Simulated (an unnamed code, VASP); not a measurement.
TiAl3: VASP beside the unnamed code

INCAR

```
PREC     = Accurate       # precision mode
ENCUT    = 520            # plane-wave cutoff, eV
EDIFF    = 1E-6           # SCF threshold, eV
ISMEAR   = 0              # smearing method
SIGMA    = 0.15           # smearing width, eV
LREAL    = F              # projectors in reciprocal space
LASPH    = T              # aspherical terms in the spheres
NELM     = 80             # most SCF steps
ALGO     = Fast           # electronic algorithm
ISIF     = 2              # what is computed and relaxed
LWAVE    = F              # write WAVECAR
LCHARG   = F              # write CHGCAR
GGA      = CA             # functional
NBANDS   = 31             # bands
```

File KPOINTS:

```
Automatic mesh
0
Gamma
  10 8 8
```

POSCAR

```
TiAl3
1.0
   -3.9105245017      0.0000000000      0.0000000000
    0.0000000000      3.9105245017      3.9105245017
    0.0000000000      3.9105245017     -3.9105245017
Ti Al
2 6
Direct
    0.0000000000      0.4832503287      0.4832503287
    0.0000000000      0.0167496713      0.0167496713
    0.5000000000      0.7269851845      0.7730148155
    0.5000000000      0.2730148155      0.2269851845
    0.5000000000      0.7269851845      0.2269851845
    0.5000000000      0.2730148155      0.7730148155
    0.0000000000      0.5112783812     -0.0112783812
    0.0000000000     -0.0112783812      0.5112783812
```

Input for the unnamed code:

```yaml
crystal:
  lattice:
    - [-3.9105245017, 0.0, 0.0]
    - [0.0, 3.9105245017, 3.9105245017]
    - [0.0, 3.9105245017, -3.9105245017]
  atoms:
    - { symbol: Ti, position: [0.0, 0.4832503287, 0.4832503287] }
    - { symbol: Ti, position: [0.0, 0.0167496713, 0.0167496713] }
    - { symbol: Al, position: [0.5, 0.7269851845, 0.7730148155] }
    - { symbol: Al, position: [0.5, 0.2730148155, 0.2269851845] }
    - { symbol: Al, position: [0.5, 0.7269851845, 0.2269851845] }
    - { symbol: Al, position: [0.5, 0.2730148155, 0.7730148155] }
    - { symbol: Al, position: [0.0, 0.5112783812, -0.0112783812] }
    - { symbol: Al, position: [0.0, -0.0112783812, 0.5112783812] }
basis:
  ecutwfc: 520.0
kpoints:
  mp_grid: { grid: [10, 8, 8] }
hamiltonian:
  xc: lda
  pseudopotentials: { kind: paw, paw: { folder: soft_1 } }
scf:
  occupations: { method: gaussian, width: 0.15 }
output:
  forces: true
  stress: true
  eigenvalues: true
```

Change from the starting cell: mode 4 frozen in at -0.131 Å and mode 18 at -0.180 Å (largest displacements).

Alike in both runs: task single point; functional LDA; k mesh 10 × 8 × 8; occupations gaussian, width 0.15 eV; no spin polarisation.

|  | VASP | unnamed code |
| --- | --- | --- |
| version | VASP 6.6.1 | unnamed code |
| potentials or method | VASP PAW LDA potentials, release 64 (Ti_sv, Al), cutoff 520 eV | scalar-relativistic, plane waves, PAW |
| valence electrons in the cell | 42 | 42 |

The unnamed code gave:

```
gap on the k mesh at the Fermi level (eV)                     : none
pressure (GPa)                                                : 2.9
traceless stress, the component that is largest in VASP (GPa) : 1.41
rms of the force components (eV/Å)                            : 0.781
```

Q: Which values does VASP return?

A: gap on the k mesh at the Fermi level (eV): none; pressure (GPa): 3.1; traceless stress, the component that is largest in VASP (GPa): 1.41; rms of the force components (eV/Å): 0.788.

LDA's correlation is that of Perdew and Zunger in VASP and of Perdew and Wang (1992) in the unnamed code. Atom by atom the forces differ by 0.007 eV/Å (rms over components). A gap of «none» marks a metal or a gap that the smearing closes.

How long it took:

|  | VASP | unnamed code |
| --- | --- | --- |
| wall time | not given | 27 s |
| run on | 1 core | 4 threads |
| processor | Intel Xeon 6975P-C (Granite Rapids) | Arm Neoverse N1 |
| launch command | `mpirun -np 1 vasp_std > vasp.out` | `dft run input.yaml --threads 4 --pin off --max-ram 8192MiB --backend cpu --events-out ev --progress --plain --runs-dir out` |

Each time is that of a single run on a host shared with other jobs, which can slow it. A time includes anything else that the run computed. The unnamed code was a development build.
